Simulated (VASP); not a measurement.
# BN (F-43m) in VASP: notebook

BN is run at these levels: PBE; tasks: single point, relaxation of the atoms.

All numbers are computed with VASP 6.6.1; they aren't measurements. Logs are shortened: lines on timing, memory, paths and dates and some standing lists are left out, and cuts for length are marked.

## 1. The cell of the first run

The structure is cubic, space group F-43m (No. 216). The conventional cell has a = 3.625 Å, b = 3.625 Å, c = 3.625 Å, α = 90.00°, β = 90.00°, γ = 90.00°. Within 2.1 Å of B (site symmetry -43m) lie 4 N at 1.57 Å. Within 2.1 Å of N (site symmetry -43m) lie 4 B at 1.57 Å.

## 2. Single point, PBE

INCAR

```
SYSTEM = BN
PREC = Accurate
ENCUT = 600
EDIFF = 1E-6
ISMEAR = 0
SIGMA = 0.1
LREAL = .False.
LASPH = .True.
NELM = 120
ALGO = Normal
ISIF = 2
LWAVE = .False.
LCHARG = .False.
GGA = PE
NBANDS = 16
GGA_COMPAT = .False.
```

KPOINTS

```
Automatic mesh
0
Gamma
  8 6 8
  0 0 0
```

POSCAR

```
BN
1.0
    2.5630169028      0.0000000000      0.0000000000
    0.0000000000      3.6246532646      0.0000000000
    0.0000000000      0.0000000000      2.5630169028
B N
2 2
Direct
    0.0000000000      0.0000000000      0.0000000000
    0.5000000000      0.5000000000      0.5000000000
    0.0000000000      0.2500000000      0.5000000000
    0.5000000000      0.7500000000      0.0000000000
```

Potentials or basis: VASP PAW PBE potentials, release 64 (B, N).

On the command line:

```bash
> cat potpaw_PBE.64/B/POTCAR potpaw_PBE.64/N/POTCAR > POTCAR
> mpirun -np 1 vasp_std > vasp.out
```

OUTCAR:

```text
SYSTEM = BN
   PREC = Accurate
   ENCUT = 600
   EDIFF = 1E-6
   ISMEAR = 0
   LREAL = .False.
   LASPH = .True.
   NELM = 120
   ISIF = 2
   GGA = PE

 ion  position               nearest neighbor table
   1  0.000  0.000  0.000-   3 1.57   4 1.57   3 1.57   4 1.57
   2  0.500  0.500  0.500-   3 1.57   4 1.57   4 1.57   3 1.57
   3  0.000  0.250  0.500-   1 1.57   2 1.57   1 1.57   2 1.57
   4  0.500  0.750  0.000-   1 1.57   2 1.57   2 1.57   1 1.57

  LATTYP: Found a simple tetragonal cell.
 ALAT       =     2.5630169028
 C/A-ratio  =     1.4142135624

  Lattice vectors:

 A1 = (  -2.5630169028,   0.0000000000,   0.0000000000)
 A2 = (   0.0000000000,   0.0000000000,   2.5630169028)
 A3 = (   0.0000000000,   3.6246532646,   0.0000000000)

Analysis of symmetry for initial positions (statically):
=====================================================================
 Subroutine PRICEL returns following result:

  LATTYP: Found a face centered cubic cell.
 ALAT       =     3.6246532646

  Lattice vectors:

 A1 = (  -1.2815084514,   1.8123266323,   1.2815084514)
 A2 = (  -0.0000000000,   0.0000000000,   2.5630169028)
 A3 = (   1.2815084514,   1.8123266323,   1.2815084514)

   2 primitive cells build up your supercell.

 Routine SETGRP: Setting up the symmetry group for a
 simple tetragonal supercell.

 Subroutine GETGRP returns: Found  8 space group operations
 (whereof  8 operations were pure point group operations)
 out of a pool of 16 trial point group operations.

The static configuration has the point symmetry D_2d.

Analysis of symmetry for dynamics (positions and initial velocities):
=====================================================================
 Subroutine PRICEL returns following result:

  LATTYP: Found a face centered cubic cell.
 ALAT       =     3.6246532646

  Lattice vectors:

 A1 = (  -1.2815084514,   1.8123266323,   1.2815084514)
 A2 = (  -0.0000000000,   0.0000000000,   2.5630169028)
 A3 = (   1.2815084514,   1.8123266323,   1.2815084514)

   2 primitive cells build up your supercell.

 Routine SETGRP: Setting up the symmetry group for a
 simple tetragonal supercell.

 Subroutine GETGRP returns: Found  8 space group operations
 (whereof  8 operations were pure point group operations)
 out of a pool of 16 trial point group operations.

The dynamic configuration has the point symmetry D_2d.

 Subroutine INISYM returns: Found  8 space group operations
 (whereof  8 operations are pure point group operations),
 and found     2 'primitive' translations

----------------------------------------------------------------------------------------

                                     Primitive cell

  volume of cell :      11.9053

  direct lattice vectors                    reciprocal lattice vectors
    -1.281508451  1.812326632  1.281508451    -0.390165199  0.275888458 -0.000000000
    -0.000000000  0.000000000  2.563016903     0.000000000 -0.275888458  0.390165199
     1.281508451  1.812326632  1.281508451     0.390165199  0.275888458  0.000000000

  length of vectors
     2.563016903  2.563016903  2.563016903     0.477852827  0.477852827  0.477852827

  position of ions in fractional coordinates (direct lattice)
     0.000000000  0.000000000  0.000000000
     0.250000000  0.250000000  0.250000000

  ion indices of the primitive-cell ions
   primitive index   ion index
                 1           1
                 2           3

----------------------------------------------------------------------------------------

 KPOINTS: Automatic mesh

Automatic generation of k-mesh.
 Grid dimensions read from file:
 generate k-points for:    8    6    8

 Generating k-lattice:

  Cartesian coordinates                     Fractional coordinates (reciprocal lattice)
     0.048770650  0.000000000  0.000000000     0.125000000  0.000000000  0.000000000
     0.000000000  0.045981410  0.000000000     0.000000000  0.166666667  0.000000000
     0.000000000  0.000000000  0.048770650     0.000000000  0.000000000  0.125000000

  Length of vectors
     0.048770650  0.045981410  0.048770650

  Shift w.r.t. Gamma in fractional coordinates (k-lattice)
     0.000000000  0.000000000  0.000000000

 Subroutine IBZKPT returns following result:
 ===========================================

 Found     60 irreducible k-points:

 Following reciprocal coordinates:
            Coordinates               Weight
  0.000000  0.000000  0.000000      1.000000
  0.125000  0.000000  0.000000      4.000000
  0.250000  0.000000  0.000000      4.000000
  0.375000  0.000000  0.000000      4.000000
  0.500000  0.000000  0.000000      2.000000
  0.000000  0.166667  0.000000      2.000000
[... 16 lines left out ...]
  0.375000  0.000000  0.125000      8.000000
  0.500000  0.000000  0.125000      4.000000
 [... further k-points ...]
   k-points           NKPTS =     60   k-points in BZ     NKDIM =     60   number of bands    NBANDS=     16
   number of dos      NEDOS =    301   number of ions     NIONS =      4
   total plane-waves  NPLWV =  12000
   dimension x,y,z NGX =    20 NGY =   30 NGZ =   20
   dimension x,y,z NGXF=    40 NGYF=   60 NGZF=   40
   ions per type =               2   2
   NGX,Y,Z   is equivalent  to a cutoff of  12.97, 13.76, 12.97 a.u.
   NGXF,Y,Z  is equivalent  to a cutoff of  25.95, 27.52, 25.95 a.u.
 SYSTEM =  BN
   PREC   = accura    normal or accurate (medium, high low for compatibility)
   ISTART =      0    job   : 0-new  1-cont  2-samecut
   ICHARG =      2    charge: 1-file 2-atom 10-const
   ISPIN  =      1    spin polarized calculation?
   LNONCOLLINEAR =      F non collinear calculations
   LSORBIT =      F    spin-orbit coupling
   LASPH  =      T    aspherical Exc in radial PAW
   ENCUT  =  600.0 eV  44.10 Ry    6.64 a.u.   5.12  7.24  5.12*2*pi/ulx,y,z
   NELM   =    120;   NELMIN=  2; NELMDL= -5     # of ELM steps
   EDIFF  = 0.1E-05   stopping-criterion for ELM
   LREAL  =      F    real-space projection
   EDIFFG = 0.1E-04   stopping-criterion for IOM
   NSW    =      0    number of steps for IOM
   IBRION =     -1    ionic relax: 0-MD 1-quasi-New 2-CG
   NFREE  =      0    steps in history (QN), initial steepest desc. (CG)
   ISIF   =      2    stress and relaxation
   ISYM   =      2    0-nonsym 1-usesym 2-fastsym
   POTIM  = 0.5000    time-step for ionic-motion
   TEBEG  =    0.0;   TEEND  =   0.0 temperature during run
   PSTRESS=    0.0 pullay stress
   NELECT =      16.0000    total number of electrons
   NUPDOWN=      -1.0000    fix difference up-down
   EMIN   =  10.00;   EMAX   =-10.00  energy-range for DOS
   EFERMI =   0.00;   METHOD = LEGACY
   ISMEAR =     0;   SIGMA  =   0.10  broadening in eV -4-tet -1-fermi 0-gaus
   EFERMI_NEDOS =   21; number of points for ismear=-14 and -15
   IALGO  =     38    algorithm
   IMIX   =      4    mixing-type and parameters
     AMIX     =   0.40;   BMIX     =  1.00
     AMIX_MAG =   1.60;   BMIX_MAG =  1.00
  volume/ion in A,a.u.               =       5.95        40.17
  Fermi-wavevector in a.u.,A,eV,Ry     =   1.433920  2.709717 27.975313  2.056128
  Thomas-Fermi vector in A             =   2.553386
   LORBIT       =      0    0 simple, 1 ext, 2 COOP (PROOUT), +10 PAW based schemes
   GGA     = PE    functional components
   LHFCALC =     F    Hartree Fock is set to
   AEXX    =    0.0000 exact exchange contribution
   IVDW    =     0    specifies the selected vdW correction
   LEPSILON=     F    determine dielectric tensor
   LRPA    =     F    only Hartree local field effects (RPA)
 non-spin polarized calculation
 Gauss-broadening in eV      SIGMA  =   0.10
  energy-cutoff  :      600.00
  volume of cell :       23.81
 maximum number of plane-waves:       830
   NGX = 11   NGY = 15   NGZ = 11

 number of electron      16.0000001 magnetization

 Free energy of the ion-electron system (eV)
  ---------------------------------------------------
  ext. energy  EPLUGINS =         0.00000000
  ---------------------------------------------------
  free energy    TOTEN  =       -34.90907119 eV

  energy without entropy =      -34.90907119  energy(sigma->0) =      -34.90907119

 E-fermi :   7.8057     XC(G=0): -12.7827

 val. band max:        7.3043768096   @ k =   0.0000   0.0000   0.0000
 cond. band min:      11.7553342920   @ k =   0.5000   0.0000   0.5000
 fundamental gap:      4.4509574824
 Fermi energy:         7.8056863162

 k-point     1 :       0.0000    0.0000    0.0000
  band No.  band energies     occupation
      1     -12.8357      2.00000
      2      -7.3013      2.00000
      3      -1.5592      2.00000
      4       2.4398      2.00000
      5       2.4398      2.00000
      6       7.3044      2.00000
[... 8 lines left out ...]
     15      25.1001      0.00000
     16      25.1001      0.00000

 k-point     2 :       0.1250    0.0000    0.0000
  band No.  band energies     occupation
      1     -12.5841      2.00000
      2      -7.2299      2.00000
      3      -1.3484      2.00000
      4       1.3851      2.00000
      5       2.6519      2.00000
      6       6.1815      2.00000
[... 8 lines left out ...]
     15      24.5127      0.00000
     16      24.7290      0.00000

 k-point     3 :       0.2500    0.0000    0.0000
  band No.  band energies     occupation
      1     -11.8437      2.00000
      2      -7.2196      2.00000
      3      -0.7790      2.00000
      4      -0.2949      2.00000
      5       3.2602      2.00000
      6       3.9001      2.00000
[... 8 lines left out ...]
     15      23.0252      0.00000
     16      23.8644      0.00000
[... 362 lines left out ...]
 k-point    23 :       0.3750    0.0000    0.1250
  band No.  band energies     occupation
      1     -10.4373      2.00000
      2      -7.6976      2.00000
      3      -0.9251      2.00000
      4       0.5172      2.00000
      5       1.6307      2.00000
      6       3.2234      2.00000
[... 8 lines left out ...]
     15      21.8281      0.00000
     16      23.6786      0.00000

 k-point    24 :       0.5000    0.0000    0.1250
  band No.  band energies     occupation
      1      -9.0016      2.00000
      2      -9.0016      2.00000
      3      -0.1385      2.00000
      4      -0.1385      2.00000
      5       1.8396      2.00000
      6       1.8396      2.00000
[... 8 lines left out ...]
     15      22.2016      0.00000
     16      22.2016      0.00000

 [... further k-points ...]

------------------------ aborting loop because EDIFF is reached ----------------------------------------

  FORCE on cell =-STRESS in cart. coord.  units (eV):
  Direction    XX          YY          ZZ          XY          YZ          ZX
  --------------------------------------------------------------------------------------
  -------------------------------------------------------------------------------------
  Total       -0.0015975     -0.0031468     -0.0015975      0.0000000      0.0000000      0.0000000
  in kB       -0.1074952     -0.2117432     -0.1074952      0.0000000      0.0000000      0.0000000
  external PRESSURE =      -0.1422445 kB  Pullay stress =       0.0000000 kB

 VOLUME and BASIS-vectors are now :
 -----------------------------------------------------------------------------
  energy-cutoff  :      600.00
  volume of cell :       23.81
      direct lattice vectors                 reciprocal lattice vectors
     2.563016903  0.000000000  0.000000000     0.390165199  0.000000000  0.000000000
     0.000000000  3.624653265  0.000000000     0.000000000  0.275888458  0.000000000
     0.000000000  0.000000000  2.563016903     0.000000000  0.000000000  0.390165199

 POSITION                                       TOTAL-FORCE (eV/Angst)
 -----------------------------------------------------------------------------------
      0.00000      0.00000      0.00000        -0.000000      0.000000     -0.000000
      1.28151      1.81233      1.28151        -0.000000      0.000000      0.000000
      0.00000      0.90616      1.28151         0.000000     -0.000000     -0.000000
      1.28151      2.71849      0.00000        -0.000000     -0.000000      0.000000
 -----------------------------------------------------------------------------------
    total drift:                                0.000000     -0.000000     -0.000000

  FREE ENERGIE OF THE ION-ELECTRON SYSTEM (eV)
  ---------------------------------------------------
  free  energy   TOTEN  =       -34.9090711868 eV

  energy  without entropy=      -34.9090711868  energy(sigma->0) =      -34.90907119
```

Wall time 16 s (1 thread of Intel Xeon (Emerald Rapids), shared host); peak memory 0.14 GiB.

What came out:

```
Free energy            : -34.9091 eV
Pressure               : 0.0 GPa
Band gap on the k mesh : 4.45 eV
```

(Continued in part 2 of 3.)
